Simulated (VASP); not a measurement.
# K16H (a cell with a defect) in VASP: a series of runs

K16H (a cell with a defect) is run at these levels: PBEsol; tasks: single point.

All numbers are computed with VASP 6.6.1; they aren't measurements. Logs are shortened: lines on timing, memory, paths and dates and some standing lists are left out, and cuts for length are marked.

## (1) The cell of the first run

The cell holds a defect, 17 atoms: a = 10.460 Å, b = 10.460 Å, c = 10.460 Å, α = 90.00°, β = 90.00°, γ = 90.00°.

## (2) Single point, PBEsol

Input file INCAR:

```
PREC = Accurate
ENCUT = 400
EDIFF = 1E-6
ISMEAR = -1
SIGMA = 0.1
LREAL = False
LASPH = True
NELM = 120
ALGO = Normal
ISIF = 2
LWAVE = False
LCHARG = False
GGA = PS
NBANDS = 86
GGA_COMPAT = False
```

Input file KPOINTS:

```
regular mesh
0
Gamma
  2 2 2
```

Input file POSCAR:

```
K16H
1.0
   10.4600000000      0.0000000000      0.0000000000
    0.0000000000     10.4600000000      0.0000000000
    0.0000000000      0.0000000000     10.4600000000
K H
16 1
Direct
   -0.0032384321     -0.0351989484      0.0000018164
    0.5211714149      0.0150682600      0.0000426386
   -0.0030844168      0.5354903442      0.0000055449
    0.0117087954     -0.0158210325      0.5000707457
    0.2384800191      0.2500842256      0.2339665392
    0.5210623327      0.4856723709      0.0000445507
    0.4813760994      0.0095377629      0.5000643403
    0.7697191205      0.2502196941      0.2581861377
    0.0117204589      0.5163156788      0.5000707457
    0.2539075526      0.7499861377      0.2144452199
    0.2384988528      0.2500849904      0.7661434034
    0.4813846080      0.4909152964      0.5000652008
    0.7291991396      0.7503373805      0.2643784895
    0.7697065010      0.2502208413      0.7419215105
    0.2538452199      0.7499872849      0.7856255258
    0.7291565966      0.7503384321      0.7357036329
    0.1244670172      0.7499705545      0.0002318356
```

Potentials or basis: VASP PAW PBE potentials, release 64 (K_sv, H).

Command:

```sh
$ cat potpaw_PBE.64/K_sv/POTCAR potpaw_PBE.64/H/POTCAR > POTCAR
$ mpirun -np 1 vasp_std > vasp.out
```

OUTCAR:

```text
PREC = Accurate
   ENCUT = 400
   EDIFF = 1E-6
   ISMEAR = -1
   LREAL = False
   LASPH = True
   NELM = 120
   ISIF = 2
   GGA = PS

 ion  position               nearest neighbor table
   1  0.997  0.965  0.000-
   2  0.521  0.015  0.000-
   3  0.997  0.535  0.000-
   4  0.012  0.984  0.500-
   5  0.238  0.250  0.234-
   6  0.521  0.486  0.000-
[... 9 lines left out ...]
  16  0.729  0.750  0.736-
  17  0.124  0.750  0.000-

  LATTYP: Found a simple cubic cell.
 ALAT       =    10.4600000000

  Lattice vectors:

 A1 = (  10.4600000000,   0.0000000000,   0.0000000000)
 A2 = (   0.0000000000,  10.4600000000,   0.0000000000)
 A3 = (   0.0000000000,   0.0000000000,  10.4600000000)

Analysis of symmetry for initial positions (statically):
=====================================================================
 Subroutine PRICEL returns:
 Original cell was already a primitive cell.

 Routine SETGRP: Setting up the symmetry group for a
 simple cubic supercell.

 Subroutine GETGRP returns: Found  1 space group operations
 (whereof  1 operations were pure point group operations)
 out of a pool of 48 trial point group operations.

The static configuration has the point symmetry C_1 .

Analysis of symmetry for dynamics (positions and initial velocities):
=====================================================================
 Subroutine PRICEL returns:
 Original cell was already a primitive cell.

 Routine SETGRP: Setting up the symmetry group for a
 simple cubic supercell.

 Subroutine GETGRP returns: Found  1 space group operations
 (whereof  1 operations were pure point group operations)
 out of a pool of 48 trial point group operations.

The dynamic configuration has the point symmetry C_1 .

 Subroutine INISYM returns: Found  1 space group operations
 (whereof  1 operations are pure point group operations),
 and found     1 'primitive' translations

----------------------------------------------------------------------------------------

                                     Primitive cell

  volume of cell :    1144.4453

  direct lattice vectors                    reciprocal lattice vectors
    10.460000000  0.000000000  0.000000000     0.095602294  0.000000000  0.000000000
     0.000000000 10.460000000  0.000000000     0.000000000  0.095602294  0.000000000
     0.000000000  0.000000000 10.460000000     0.000000000  0.000000000  0.095602294

  length of vectors
    10.460000000 10.460000000 10.460000000     0.095602294  0.095602294  0.095602294

  position of ions in fractional coordinates (direct lattice)
     0.996761568  0.964801052  0.000001816
     0.521171415  0.015068260  0.000042639
     0.996915583  0.535490344  0.000005545
     0.011708795  0.984178968  0.500070746
     0.238480019  0.250084226  0.233966539
     0.521062333  0.485672371  0.000044551
[... 9 lines left out ...]
     0.729156597  0.750338432  0.735703633
     0.124467017  0.749970555  0.000231836

  ion indices of the primitive-cell ions
   primitive index   ion index
                 1           1
                 2           2
                 3           3
                 4           4
                 5           5
                 6           6
[... 9 lines left out ...]
                16          16
                17          17

----------------------------------------------------------------------------------------

 KPOINTS: regular mesh

Automatic generation of k-mesh.
 Grid dimensions read from file:
 generate k-points for:    2    2    2

 Generating k-lattice:

  Cartesian coordinates                     Fractional coordinates (reciprocal lattice)
     0.047801147  0.000000000  0.000000000     0.500000000  0.000000000  0.000000000
     0.000000000  0.047801147  0.000000000     0.000000000  0.500000000  0.000000000
     0.000000000  0.000000000  0.047801147     0.000000000  0.000000000  0.500000000

  Length of vectors
     0.047801147  0.047801147  0.047801147

  Shift w.r.t. Gamma in fractional coordinates (k-lattice)
     0.000000000  0.000000000  0.000000000

 Subroutine IBZKPT returns following result:
 ===========================================

 Found      8 irreducible k-points:

 Following reciprocal coordinates:
            Coordinates               Weight
  0.000000  0.000000  0.000000      1.000000
  0.500000  0.000000  0.000000      1.000000
  0.000000  0.500000  0.000000      1.000000
  0.000000  0.000000  0.500000      1.000000
  0.500000  0.500000  0.000000      1.000000
  0.000000  0.500000  0.500000      1.000000
  0.500000  0.000000  0.500000      1.000000
  0.500000  0.500000  0.500000      1.000000
   k-points           NKPTS =      8   k-points in BZ     NKDIM =      8   number of bands    NBANDS=     86
   number of dos      NEDOS =    301   number of ions     NIONS =     17
   total plane-waves  NPLWV = 343000
   dimension x,y,z NGX =    70 NGY =   70 NGZ =   70
   dimension x,y,z NGXF=   140 NGYF=  140 NGZF=  140
   ions per type =              16   1
   NGX,Y,Z   is equivalent  to a cutoff of  11.13, 11.13, 11.13 a.u.
   NGXF,Y,Z  is equivalent  to a cutoff of  22.25, 22.25, 22.25 a.u.
 SYSTEM =  unknown system
   PREC   = accura    normal or accurate (medium, high low for compatibility)
   ISTART =      0    job   : 0-new  1-cont  2-samecut
   ICHARG =      2    charge: 1-file 2-atom 10-const
   ISPIN  =      1    spin polarized calculation?
   LNONCOLLINEAR =      F non collinear calculations
   LSORBIT =      F    spin-orbit coupling
   LASPH  =      T    aspherical Exc in radial PAW
   ENCUT  =  400.0 eV  29.40 Ry    5.42 a.u.  17.06 17.06 17.06*2*pi/ulx,y,z
   NELM   =    120;   NELMIN=  2; NELMDL= -5     # of ELM steps
   EDIFF  = 0.1E-05   stopping-criterion for ELM
   LREAL  =      F    real-space projection
   EDIFFG = 0.1E-04   stopping-criterion for IOM
   NSW    =      0    number of steps for IOM
   IBRION =     -1    ionic relax: 0-MD 1-quasi-New 2-CG
   NFREE  =      0    steps in history (QN), initial steepest desc. (CG)
   ISIF   =      2    stress and relaxation
   ISYM   =      2    0-nonsym 1-usesym 2-fastsym
   POTIM  = 0.5000    time-step for ionic-motion
   TEBEG  =    0.0;   TEEND  =   0.0 temperature during run
   PSTRESS=    0.0 pullay stress
   NELECT =     145.0000    total number of electrons
   NUPDOWN=      -1.0000    fix difference up-down
   EMIN   =  10.00;   EMAX   =-10.00  energy-range for DOS
   EFERMI =   0.00;   METHOD = LEGACY
   ISMEAR =    -1;   SIGMA  =   0.10  broadening in eV -4-tet -1-fermi 0-gaus
   EFERMI_NEDOS =   21; number of points for ismear=-14 and -15
   IALGO  =     38    algorithm
   IMIX   =      4    mixing-type and parameters
     AMIX     =   0.40;   BMIX     =  1.00
     AMIX_MAG =   1.60;   BMIX_MAG =  1.00
  volume/ion in A,a.u.               =      67.32       454.30
  Fermi-wavevector in a.u.,A,eV,Ry     =   0.822241  1.553810  9.198631  0.676080
  Thomas-Fermi vector in A             =   1.933541
   LORBIT       =      0    0 simple, 1 ext, 2 COOP (PROOUT), +10 PAW based schemes
   GGA     = PS    functional components
   LHFCALC =     F    Hartree Fock is set to
   AEXX    =    0.0000 exact exchange contribution
   IVDW    =     0    specifies the selected vdW correction
   LEPSILON=     F    determine dielectric tensor
   LRPA    =     F    only Hartree local field effects (RPA)
 non-spin polarized calculation
  energy-cutoff  :      400.00
  volume of cell :     1144.45
 maximum number of plane-waves:     20840
 NGX is ok and might be reduce to    70
   NGX = 35   NGY = 35   NGZ = 35

 number of electron     144.9999970 magnetization

 Free energy of the ion-electron system (eV)
  ---------------------------------------------------
  ext. energy  EPLUGINS =         0.00000000
  ---------------------------------------------------
  free energy    TOTEN  =       -21.49451756 eV

  energy without entropy =      -20.97726371  energy(sigma->0) =      -21.23589064

 E-fermi :  -0.1917     XC(G=0):  -5.7688

 val. band max:       -0.3721489953   @ k =   0.5000   0.5000   0.5000
 cond. band min:      -0.1548086513   @ k =   0.5000   0.0000   0.5000
 fundamental gap:      0.2173403440
 Fermi energy:        -0.1916698906

 k-point     1 :       0.0000    0.0000    0.0000
  band No.  band energies     occupation
      1     -32.1050      2.00000
      2     -32.1037      2.00000
      3     -32.1018      2.00000
      4     -32.1017      2.00000
      5     -32.0954      2.00000
      6     -32.0949      2.00000
[... 76 lines left out ...]
     83       0.6102      0.00066
     84       1.0225      0.00001

 k-point     2 :       0.5000    0.0000    0.0000
  band No.  band energies     occupation
      1     -32.1049      2.00000
      2     -32.1037      2.00000
      3     -32.1018      2.00000
      4     -32.1017      2.00000
      5     -32.0954      2.00000
      6     -32.0949      2.00000
[... 76 lines left out ...]
     83       0.7892      0.00011
     84       0.7896      0.00011

 k-point     3 :       0.0000    0.5000    0.0000
  band No.  band energies     occupation
      1     -32.1048      2.00000
      2     -32.1037      2.00000
      3     -32.1024      2.00000
      4     -32.1013      2.00000
      5     -32.0955      2.00000
      6     -32.0948      2.00000
[... 76 lines left out ...]
     83       0.7978      0.00010
     84       0.8009      0.00010

 k-point     4 :       0.0000    0.0000    0.5000
  band No.  band energies     occupation
      1     -32.1045      2.00000
      2     -32.1042      2.00000
      3     -32.1018      2.00000
      4     -32.1016      2.00000
      5     -32.0955      2.00000
      6     -32.0949      2.00000
[... 76 lines left out ...]
     83       0.7988      0.00010
     84       0.8018      0.00010

 k-point     5 :       0.5000    0.5000    0.0000
  band No.  band energies     occupation
      1     -32.1048      2.00000
      2     -32.1037      2.00000
      3     -32.1024      2.00000
      4     -32.1013      2.00000
      5     -32.0954      2.00000
      6     -32.0948      2.00000
[... 76 lines left out ...]
     83       1.0842      0.00001
     84       1.0934      0.00001

 k-point     6 :       0.0000    0.5000    0.5000
  band No.  band energies     occupation
      1     -32.1044      2.00000
      2     -32.1042      2.00000
      3     -32.1024      2.00000
      4     -32.1012      2.00000
      5     -32.0956      2.00000
      6     -32.0948      2.00000
[... 76 lines left out ...]
     83       1.0800      0.00001
     84       1.0976      0.00001

 k-point     7 :       0.5000    0.0000    0.5000
  band No.  band energies     occupation
      1     -32.1045      2.00000
      2     -32.1042      2.00000
      3     -32.1018      2.00000
      4     -32.1016      2.00000
      5     -32.0954      2.00000
      6     -32.0949      2.00000
[... 76 lines left out ...]
     83       1.0845      0.00001
     84       1.0941      0.00001

 k-point     8 :       0.5000    0.5000    0.5000
  band No.  band energies     occupation
      1     -32.1044      2.00000
      2     -32.1042      2.00000
      3     -32.1024      2.00000
      4     -32.1012      2.00000
      5     -32.0955      2.00000
      6     -32.0948      2.00000
[... 76 lines left out ...]
     83       1.1864      0.00000
     84       1.1879      0.00000
 [bands above 84 left out]

------------------------ aborting loop because EDIFF is reached ----------------------------------------

  FORCE on cell =-STRESS in cart. coord.  units (eV):
  Direction    XX          YY          ZZ          XY          YZ          ZX
  --------------------------------------------------------------------------------------
  -------------------------------------------------------------------------------------
  Total       -0.0061467     -0.2570101     -0.2835216      0.0033328      0.0000201      0.0023633
  in kB       -0.0086051     -0.3598038     -0.3969188      0.0046658      0.0000281      0.0033086
  external PRESSURE =      -0.2551092 kB  Pullay stress =       0.0000000 kB

 VOLUME and BASIS-vectors are now :
 -----------------------------------------------------------------------------
  energy-cutoff  :      400.00
  volume of cell :     1144.45
      direct lattice vectors                 reciprocal lattice vectors
    10.460000000  0.000000000  0.000000000     0.095602294  0.000000000  0.000000000
     0.000000000 10.460000000  0.000000000     0.000000000  0.095602294  0.000000000
     0.000000000  0.000000000 10.460000000     0.000000000  0.000000000  0.095602294

 POSITION                                       TOTAL-FORCE (eV/Angst)
 -----------------------------------------------------------------------------------
     10.42613     10.09182      0.00002        -0.004570      0.017150      0.000319
      5.45145      0.15761      0.00045        -0.002056     -0.000199      0.000004
     10.42774      5.60123      0.00006        -0.007605     -0.019948      0.000308
      0.12247     10.29451      5.23074         0.002365      0.001794     -0.000025
      2.49450      2.61588      2.44729        -0.001546      0.000382      0.002247
      5.45031      5.08013      0.00047        -0.000949     -0.001339      0.000000
[... 9 lines left out ...]
      7.62698      7.84854      7.69546         0.001569     -0.000377     -0.000989
      1.30192      7.84469      0.00243         0.007047      0.002500     -0.002335
 -----------------------------------------------------------------------------------
    total drift:                               -0.000689      0.000394      0.000093

  FREE ENERGIE OF THE ION-ELECTRON SYSTEM (eV)
  ---------------------------------------------------
  free  energy   TOTEN  =       -21.4945175628 eV

  energy  without entropy=      -20.9772637121  energy(sigma->0) =      -21.23589064
```

It took 8.9 min on 1 thread of Intel Xeon 6975P-C (Granite Rapids), shared host; peak memory 0.89 GiB.

Results:

* Free energy: -21.4945 eV
* Pressure: 0.0 GPa
* Largest force: 0.021 eV/Å
* Band gap on the k mesh: zero (an odd number of electrons rules out a gap without spin polarisation)

Forces on the atoms (eV/Å):
```
K   -0.005  0.017  0.000
K   -0.002  0.000  0.000
K   -0.008 -0.020  0.000
K    0.002  0.002  0.000
K   -0.002  0.000  0.002
K   -0.001 -0.001  0.000
K    0.003  0.008  0.000
K   -0.004  0.000  0.011
K    0.002 -0.003  0.000
K    0.003  0.001  0.018
K   -0.002  0.000 -0.002
K    0.004 -0.008  0.000
K    0.002  0.000  0.001
K   -0.004  0.000 -0.011
K    0.002  0.001 -0.016
K    0.002  0.000 -0.001
H    0.007  0.003 -0.002
```

Levels at points of the mesh, in eV from the Fermi level:
```tsv
k point	band 70	band 71	band 72	band 73	band 74	band 75
(0.00, 0.00, 0.00)	-0.61	-0.58	-0.19	0.53	0.53	0.55
(0.50, 0.00, 0.00)	-0.28	-0.27	-0.26	-0.26	-0.24	0.26
(0.00, 0.50, 0.00)	-0.27	-0.27	-0.27	-0.25	-0.23	0.18
(0.00, 0.00, 0.50)	-0.27	-0.27	-0.27	-0.25	-0.23	0.18
(0.50, 0.50, 0.00)	0.04	0.04	0.05	0.06	0.08	0.09
(0.00, 0.50, 0.50)	0.05	0.06	0.06	0.06	0.07	0.08
(0.50, 0.00, 0.50)	0.04	0.04	0.05	0.06	0.08	0.09
(0.50, 0.50, 0.50)	-0.94	-0.93	-0.93	-0.18	1.26	1.30
```

Caveat: the PAW data sets were made with another functional, which shifts forces and pressure a little.

[end of part 1 of 2]

The gap in the log of VASP goes by the Fermi energy; the results here count the filled bands.